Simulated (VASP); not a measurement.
Si3W4N4O12, 23 atoms in the cell. The cell holds a disordered packing, 23 atoms: a = 6.676 Å, b = 6.658 Å, c = 6.611 Å, α = 93.36°, β = 85.42°, γ = 86.70°. 

```yaml
Program: VASP 6.6.1
Task: single point
Functional: PBE
Potentials_or_basis: VASP PAW PBE potentials, release 64 (Si, N, W_sv, O)
Cutoff: 520 eV
k_mesh: 1 × 1 × 1
Occupations: fermi-dirac, width 0.05 eV
Spin: no spin polarisation
Dipole_correction: no
Further_INCAR_settings: ALGO = Normal; EDIFF = 1e-06; NBANDS = 97; ISYM = 0
```

Potentials or basis: VASP PAW PBE potentials, release 64 (Si, N, W_sv, O).

Run with:

```bash
$ cat potpaw_PBE.64/Si/POTCAR potpaw_PBE.64/N/POTCAR potpaw_PBE.64/W_sv/POTCAR potpaw_PBE.64/O/POTCAR > POTCAR
$ mpirun -np 1 vasp_gam > vasp.out
```

Hardware: 1 thread of Intel Xeon 8481C, on a shared host.

Q: Estimate the wall time of this run.

A: Wall time 54 s on 1 thread of Intel Xeon 8481C, with other jobs on the host, peak memory 0.34 GiB. Counts: scf iterations 17, k points 1.
